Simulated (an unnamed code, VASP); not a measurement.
**Two plane-wave programs on LiBr**

```
Li Br
1.0
     0.00000    2.77646    2.77646
     2.77646    0.00000    2.77646
     2.77646    2.77646    0.00000
Li Br
1 1
Direct
  0.00000 0.00000 0.00000
  0.50000 0.50000 0.50000
```

Alike in both runs: task single point; functional PBEsol; k mesh 8 × 8 × 8; occupations gaussian, width 0.05 eV; no spin polarisation.

```csv
,VASP,unnamed code
version,VASP 6.6.1,unnamed code
potentials or method,"VASP PAW PBE potentials, release 64 (Li_sv, Br), cutoff 750 eV","scalar-relativistic, plane waves, PAW"
valence electrons in the cell,10,10
```

|  | VASP | unnamed code | unnamed code less VASP |
| --- | --- | --- | --- |
| gap on the k mesh at the Fermi level (eV) | 4.65 | 4.65 | -0.002 |
| least direct gap on the mesh (eV) | 4.65 | 4.65 | -0.002 |
| pressure (GPa) | -1.9 | -1.9 | +0.02 |

VASP's potentials were made for PBE, not for PBEsol. With one functional, cell and mesh, what is left measures potentials, basis and numerics.

How long it took:

- unnamed code: 2 s of wall time on 1 thread of an Arm Neoverse N1, started by `dft run input.yaml --threads 1 --pin off --max-ram 2048MiB --backend cpu --events-out ev --progress --plain --runs-dir out`.

Each run was timed once on a shared host, so it is rough. A time includes anything else that the run computed. The unnamed code was a development build.
